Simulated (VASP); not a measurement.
ZnO: single point with PBE

Crystal: ZnO.

```
Zn O
1.0
     5.55395   -0.05038    0.02358
    -0.05038    5.54673    0.02651
     0.01393    0.01566    3.22332
Zn O
4 4
Direct
  0.17334 0.18996 0.50416
  0.80870 0.81488 0.51521
  0.70296 0.32029 0.99482
  0.32094 0.66900 0.02564
  0.81339 0.17586 0.47961
  0.20916 0.81783 0.49757
  0.67541 0.69019 0.97270
  0.31159 0.29713 0.99342
```

This cell differs from its parent crystal: atoms moved at random and the cell strained at random.

* Program: VASP 6.6.1
* Task: single point
* Functional: PBE
* Potentials or basis: VASP PAW PBE potentials, release 64 (Zn, O)
* Cutoff: 520 eV
* k mesh: 4 × 4 × 8
* Occupations: gaussian, width 0.02 eV
* Spin: no spin polarisation
* Dipole correction: no
* Further INCAR settings: ALGO = Normal; EDIFF = 1e-06; NBANDS = 46

| Item | Value |
| --- | --- |
| Pressure | 8.1 GPa |
| Largest force | 2.746 eV/Å |
| Band gap on the k mesh | 0.70 eV, direct |

Forces in eV/Å, atoms in the order of the input:
```
Zn   0.138 -0.938 -0.321
Zn   1.433  0.769 -2.213
Zn  -1.138  0.444 -0.651
Zn  -0.329 -0.217 -1.042
O    0.218 -0.084  0.645
O   -1.420  0.286  0.996
O    0.034 -1.395  2.274
O    1.065  1.135  0.314
```

Stress tensor (GPa, compression positive):
```
 3.99  1.41 -2.93
 1.41  4.04 -2.15
-2.93 -2.15 16.39
```

Levels at points of the mesh, in eV from the valence-band top:
```tsv
k point	band 34	band 35	band 36	band 37	band 38	band 39
(0.00, 0.00, 0.00)	-0.29	-0.15	0.00	0.70	5.08	5.11
(0.50, 0.00, 0.00)	-0.62	-0.29	-0.14	2.84	3.27	5.85
(0.00, 0.50, 0.00)	-0.50	-0.46	-0.31	2.91	3.20	5.98
(0.50, 0.50, 0.00)	-0.80	-0.71	-0.57	3.89	4.16	4.27
(0.00, 0.00, 0.50)	-1.78	-1.33	-1.14	5.53	5.56	7.63
(0.50, 0.00, 0.50)	-1.53	-1.19	-0.91	5.32	6.03	6.10
(0.00, 0.50, 0.50)	-1.54	-1.13	-0.95	5.31	6.05	6.14
(0.50, 0.50, 0.50)	-1.40	-1.22	-0.93	5.22	5.26	5.52
```

It took 7.8 min on 1 thread of AMD EPYC 7R43 64-Core Processor (Zen 3), with other jobs on the host, peak memory 0.3 GiB.

Caveat: the cell differs from its parent crystal (atoms moved at random and the cell strained at random); forces of over 1 eV/Å act on the atoms, so gaps and moduli don't describe the material at rest.
